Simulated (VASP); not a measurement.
# Zr2TiC3 in VASP: single point with PBE

Aim: the single point of Zr2TiC3 with PBE.

Everything below comes from runs of VASP 6.6.1. Logs are shortened: lines on timing, memory, paths and dates and some standing lists are left out, and cuts for length are marked.

### Step 1. The cell of the first run

The typed cell holds 12 atoms: a = 4.612 Å, b = 4.612 Å, c = 7.253 Å, α = 90.00°, β = 108.53°, γ = 89.99°.

### Step 2. Single point, PBE

Input file INCAR:

```
SYSTEM = Zr2TiC3
PREC     = Accurate       ! precision mode
ENCUT    = 520            ! plane-wave cutoff, eV
EDIFF    = 1E-6           ! SCF threshold, eV
ISMEAR   = 0              ! smearing method
SIGMA    = 0.2            ! smearing width, eV
LREAL    = .FALSE.        ! projectors in reciprocal space
LASPH    = .TRUE.         ! aspherical terms in the spheres
NELM     = 80             ! most SCF steps
ALGO     = Normal         ! electronic algorithm
ISIF     = 2              ! what is computed and relaxed
LWAVE    = .FALSE.        ! write WAVECAR
LCHARG   = .FALSE.        ! write CHGCAR
GGA      = PE             ! functional
NBANDS   = 60             ! bands
```

Input file KPOINTS:

```
Automatic mesh
0
G
  6 6 6
  0 0 0
```

Input file POSCAR:

```
Zr2TiC3
1.0
   -3.2605551696      3.2613845712     -0.0002217169
    3.2608268509      3.2616543650     -0.0000985722
    1.6301430651     -1.6303568543     -6.8771450567
Zr Ti C
4 2 6
Direct
    0.1634861810     -0.0000077802      0.3269860214
    0.6634377704      0.4999954847      0.3269513535
    0.8365240867      0.9999996594      0.6730193162
    0.3365080483      0.5000107870      0.6730281389
    0.5001426805      0.0000592755      1.0000042573
    0.9998893091      0.5000245405      0.9999971808
    0.3388066196      0.0000140797      0.6775519574
    0.8388102471      0.5000402958      0.6775710853
    0.6612177829     -0.0000140339      0.3224542350
    0.1612273169      0.4999900013      0.3224580328
   -0.0001624860     -0.0000626036     -0.0000116774
    0.5001124433      0.4999502939      0.9999900987
```

Potentials or basis: VASP PAW PBE potentials, release 64 (Zr_sv, Ti_sv, C).

Launch:

```sh
$ cat potpaw_PBE.64/Zr_sv/POTCAR potpaw_PBE.64/Ti_sv/POTCAR potpaw_PBE.64/C/POTCAR > POTCAR
$ mpirun -np 1 vasp_std > vasp.out
```

OUTCAR:

```text
SYSTEM = Zr2TiC3
   PREC = Accurate
   ENCUT = 520
   EDIFF = 1E-6
   ISMEAR = 0
   LREAL = .FALSE.
   LASPH = .TRUE.
   NELM = 80
   ISIF = 2
   GGA = PE

 ion  position               nearest neighbor table
   1  0.163  1.000  0.327-  11 2.25   9 2.31   9 2.31  10 2.31  10 2.31   7 2.41   5 3.22   6 3.22
                             6 3.22   5 3.22   2 3.26   2 3.26   2 3.26   2 3.26   3 3.31   4 3.31
   2  0.663  0.500  0.327-  12 2.25  10 2.31   9 2.31  10 2.31   9 2.31   8 2.41   6 3.22   5 3.22
                             5 3.22   6 3.22   1 3.26   1 3.26   1 3.26   1 3.26   4 3.31   3 3.31
   3  0.837  1.000  0.673-  11 2.25   7 2.31   8 2.31   7 2.31   8 2.31   9 2.41   5 3.22   6 3.22
                             6 3.22   5 3.22   4 3.26   4 3.26   4 3.26   4 3.26   1 3.31   2 3.31
   4  0.337  0.500  0.673-  12 2.25   8 2.31   8 2.31   7 2.31   7 2.31  10 2.41   6 3.22   5 3.22
                             6 3.22   5 3.22   3 3.26   3 3.26   3 3.26   3 3.26   2 3.31   1 3.31
   5  0.500  0.000  0.000-   9 2.22   7 2.22  11 2.30  12 2.31  12 2.31  11 2.31   3 3.22   1 3.22
                             2 3.22   4 3.22   2 3.22   1 3.22   4 3.22   3 3.22
   6  1.000  0.500  1.000-   8 2.22  10 2.22  12 2.30  11 2.31  11 2.31  12 2.31   2 3.22   4 3.22
                             3 3.22   4 3.22   1 3.22   1 3.22   2 3.22   3 3.22
   7  0.339  0.000  0.678-   5 2.22   3 2.31   3 2.31   4 2.31   4 2.31   1 2.41
   8  0.839  0.500  0.678-   6 2.22   4 2.31   3 2.31   4 2.31   3 2.31   2 2.41
   9  0.661  1.000  0.322-   5 2.22   1 2.31   1 2.31   2 2.31   2 2.31   3 2.41
  10  0.161  0.500  0.322-   6 2.22   2 2.31   2 2.31   1 2.31   1 2.31   4 2.41
  11  1.000  1.000  1.000-   3 2.25   1 2.25   5 2.30   6 2.31   6 2.31   5 2.31
  12  0.500  0.500  1.000-   2 2.25   4 2.25   6 2.30   5 2.31   5 2.31   6 2.31

  LATTYP: Found a triclinic cell.
 ALAT       =     9.7549209283
 B/A-ratio  =     0.4727570724
 C/A-ratio  =     1.4871454258
 COS(alpha) =     0.0000106330
 COS(beta)  =     0.6684334870
 COS(gamma) =     0.7092035704

  Lattice vectors:

 A1 = (   4.8909672741,  -4.8924122881,   6.8775884905)
 A2 = (   3.2605551696,  -3.2613845712,   0.0002217169)
 A3 = (   3.2610958903,   3.2609835024,  13.7544132581)

Analysis of symmetry for initial positions (statically):
=====================================================================
 Subroutine PRICEL returns:
 Original cell was already a primitive cell.

 Routine SETGRP: Setting up the symmetry group for a
 triclinic supercell.

 Subroutine GETGRP returns: Found  1 space group operations
 (whereof  1 operations were pure point group operations)
 out of a pool of  2 trial point group operations.

The static configuration has the point symmetry C_1 .

Analysis of symmetry for dynamics (positions and initial velocities):
=====================================================================
[... 150 lines left out ...]
     AMIX_MAG =   1.60;   BMIX_MAG =  1.00
  volume/ion in A,a.u.               =      12.19        82.26
  Fermi-wavevector in a.u.,A,eV,Ry     =   1.422679  2.688474 27.538410  2.024016
  Thomas-Fermi vector in A             =   2.543357
   LORBIT       =      0    0 simple, 1 ext, 2 COOP (PROOUT), +10 PAW based schemes
   GGA     = PE    functional components
   LHFCALC =     F    Hartree Fock is set to
   AEXX    =    0.0000 exact exchange contribution
   IVDW    =     0    specifies the selected vdW correction
   LEPSILON=     F    determine dielectric tensor
   LRPA    =     F    only Hartree local field effects (RPA)
 non-spin polarized calculation
 Gauss-broadening in eV      SIGMA  =   0.20
  energy-cutoff  :      520.00
  volume of cell :      146.28
 maximum number of plane-waves:      3962
 NGX is ok and might be reduce to    36
   NGX = 17   NGY = 17   NGZ = 27

 number of electron      96.0000013 magnetization

 Free energy of the ion-electron system (eV)
  ---------------------------------------------------
  ext. energy  EPLUGINS =         0.00000000
  ---------------------------------------------------
  free energy    TOTEN  =      -114.47671115 eV

  energy without entropy =     -114.45155684  energy(sigma->0) =     -114.46413399

 E-fermi :   9.4218     XC(G=0): -12.2273

 val. band max:        9.4103252266   @ k =   0.0000   0.0000   0.0000
 cond. band min:       9.4592347730   @ k =  -0.0000   0.0000   0.5000
 fundamental gap:      0.0489095464
 Fermi energy:         9.4218477369

 k-point     1 :       0.0000    0.0000    0.0000
  band No.  band energies     occupation
      1     -47.5323      2.00000
      2     -47.5116      2.00000
      3     -38.5139      2.00000
      4     -38.4432      2.00000
      5     -38.3917      2.00000
      6     -38.3915      2.00000
[... 1501 lines left out ...]
     59      13.3642      0.00000
     60      13.5601      0.00000

 [... further k-points ...]

------------------------ aborting loop because EDIFF is reached ----------------------------------------

  FORCE on cell =-STRESS in cart. coord.  units (eV):
  Direction    XX          YY          ZZ          XY          YZ          ZX
  --------------------------------------------------------------------------------------
  -------------------------------------------------------------------------------------
  Total        0.2593644      0.1843917      0.3167529     -0.0089037      0.0136622     -0.0056019
  in kB        2.8408362      2.0196549      3.4694165     -0.0975231      0.1496431     -0.0613585
  external PRESSURE =       2.7766359 kB  Pullay stress =       0.0000000 kB

 VOLUME and BASIS-vectors are now :
 -----------------------------------------------------------------------------
  energy-cutoff  :      520.00
  volume of cell :      146.28
      direct lattice vectors                 reciprocal lattice vectors
    -3.260555170  3.261384571 -0.000221717    -0.153346700  0.153305597 -0.072692940
     3.260826851  3.261654365 -0.000098572     0.153335388  0.153296393  0.000004478
     1.630143065 -1.630356854 -6.877145057     0.000002746 -0.000007140 -0.145406833

 POSITION                                       TOTAL-FORCE (eV/Angst)
 -----------------------------------------------------------------------------------
      3.26078      3.26172     -2.24887        -0.000324      0.000621      0.001634
      0.00020      3.26149     -2.24869        -0.001368      0.001468     -0.002827
      1.63041      4.89262     -4.62874         0.000387      0.000730     -0.000892
      1.63038      1.63107     -4.62864        -0.000431     -0.000071      0.000791
     -1.63054      1.63134     -0.00014         0.000768     -0.003992      0.000927
      0.00044      3.26158     -6.87740        -0.002030      0.001372      0.000488
     -0.00015      0.00037     -4.65970         0.001091     -0.001170      0.010865
      0.00010      3.26196     -4.65999        -0.000774     -0.001992      0.012044
      1.63049      4.89238     -2.21781         0.000752      0.000490     -0.009972
      1.63034      1.63090     -2.21768         0.000558     -0.000018     -0.010064
      1.63072      4.89197     -6.87738        -0.000776      0.003602     -0.001810
      1.62973      1.63138     -6.87724         0.002148     -0.001039     -0.001184
 -----------------------------------------------------------------------------------
    total drift:                               -0.000010     -0.000015      0.000007

  FREE ENERGIE OF THE ION-ELECTRON SYSTEM (eV)
  ---------------------------------------------------
  free  energy   TOTEN  =      -114.4767111472 eV

  energy  without entropy=     -114.4515568426  energy(sigma->0) =     -114.46413399
```

OSZICAR:

```text
N       E                     dE             d eps       ncg     rms          rms(c)
DAV:   1     0.120397864324E+04    0.12040E+04   -0.47625E+04 13440   0.174E+03
DAV:   2     0.471570875661E+02   -0.11568E+04   -0.11075E+04 13768   0.531E+02
[... 11 lines left out ...]
DAV:  14    -0.114476776121E+03   -0.13737E-04   -0.73505E-04 17944   0.118E-01    0.726E-02
DAV:  15    -0.114476711594E+03    0.64527E-04   -0.50665E-04 19588   0.115E-01    0.294E-02
DAV:  16    -0.114476710869E+03    0.72465E-06   -0.48721E-05 17948   0.348E-02    0.929E-03
DAV:  17    -0.114476713301E+03   -0.24313E-05   -0.35530E-06 14168   0.990E-03    0.711E-03
DAV:  18    -0.114476711313E+03    0.19876E-05   -0.24617E-06 12728   0.101E-02    0.206E-03
DAV:  19    -0.114476711147E+03    0.16574E-06   -0.42491E-07  8300   0.323E-03
   1 F= -.11447671E+03 E0= -.11446413E+03  d E =-.251543E-01
```

stdout:

```text
POSCAR found type information on POSCAR ZrTiC
 POSCAR found :  3 types and      12 ions
 scaLAPACK will be used
 LDA part: xc-table for (Slater+PW92), standard interpolation
 POSCAR, INCAR and KPOINTS ok, starting setup
 FFT: planning ... GRIDC
 FFT: planning ... GRID_SOFT
 FFT: planning ... GRID
 WAVECAR not read
 entering main loop
```

It took 42 min on 1 thread of AMD EPYC 7R13, shared host; peak memory 0.79 GiB.

What came out:

```
Free energy            : -114.4767 eV
Pressure               : 0.3 GPa
Largest force          : 0.012 eV/Å
Band gap on the k mesh : zero (bands 48 and 49 overlap by 0.58 eV)
```

Forces in eV/Å, atoms in the order of the input:
```
Zr   0.000  0.001  0.002
Zr  -0.001  0.001 -0.003
Zr   0.000  0.001 -0.001
Zr   0.000  0.000  0.001
Ti   0.001 -0.004  0.001
Ti  -0.002  0.001  0.000
C    0.001 -0.001  0.011
C   -0.001 -0.002  0.012
C    0.001  0.000 -0.010
C    0.001  0.000 -0.010
C   -0.001  0.004 -0.002
C    0.002 -0.001 -0.001
```

The gap in the log of VASP goes by the Fermi energy; the results here count the filled bands.